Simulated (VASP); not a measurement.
Write the native input for VASP 6.6.1 that does the following.

| Property | Result |
| --- | --- |
| Task | single point |
| Functional | LDA |
| Potentials or basis | VASP PAW LDA potentials, release 64 (O, Zr_sv, C) |
| Cutoff | 520 eV |
| k mesh | 12 × 12 × 1 |
| Occupations | gaussian, width 0.04 eV |
| Spin | no spin polarisation |
| Dipole correction | yes |
| Further INCAR settings | ALGO = Normal; EDIFF = 1e-06; NBANDS = 28; NELMDL = -8 |

The structure of Zr2CO2 lies in POSCAR:

```
Zr2CO2
1.0
    3.2228940209      0.0000000000      0.0000000000
   -1.6114470104      2.7911080958      0.0000000000
    0.0000000000      0.0000000000     25.8000000000
O Zr C
2 2 1
Direct
    0.3333333333      0.6666666667      0.5276022892
    0.6666666667      0.3333333333      0.7062105106
    0.6666666667      0.3333333333      0.5630844493
    0.3333333333      0.6666666667      0.6705868133
    0.0000000000      0.0000000000      0.6168447776
```

One way to write it, as run:

INCAR

```
PREC     = Accurate       # precision mode
ENCUT    = 520            # plane-wave cutoff, eV
EDIFF    = 1E-6           # SCF threshold, eV
ISMEAR   = 0              # smearing method
SIGMA    = 0.04           # smearing width, eV
LREAL    = F              # projectors in reciprocal space
LASPH    = T              # aspherical terms in the spheres
NELM     = 120            # most SCF steps
ALGO     = Normal         # electronic algorithm
ISIF     = 2              # what is computed and relaxed
LWAVE    = F              # write WAVECAR
LCHARG   = T              # write CHGCAR
LDIPOL   = T            
IDIPOL   = 3            
DIPOL    = 0.5 0.5 0.617
LELF     = T              # ELF
LVHAR    = T            
LVACPOTAV= T            
NBANDS   = 28             # bands
GGA_COMPAT= F            
NELMDL   = -8
```

KPOINTS

```
Automatic mesh
0
Gamma
  12 12 1
```

Potentials or basis: VASP PAW LDA potentials, release 64 (O, Zr_sv, C).

Run with:

```bash
$ cat potpaw_LDA.64/O/POTCAR potpaw_LDA.64/Zr_sv/POTCAR potpaw_LDA.64/C/POTCAR > POTCAR
$ mpirun -np 1 vasp_std > vasp.out
```

Results of the run:

| Property | Result |
| --- | --- |
| Largest force | 0.112 eV/Å |
| Band gap on the k mesh | 0.83 eV (least direct gap 1.82 eV) |
| Ionisation potential of the upper face | 5.65 eV |

It took 3.2 min on 1 thread of Intel(R) Xeon(R) Processor (Emerald Rapids), on a shared host, peak memory 0.33 GiB.
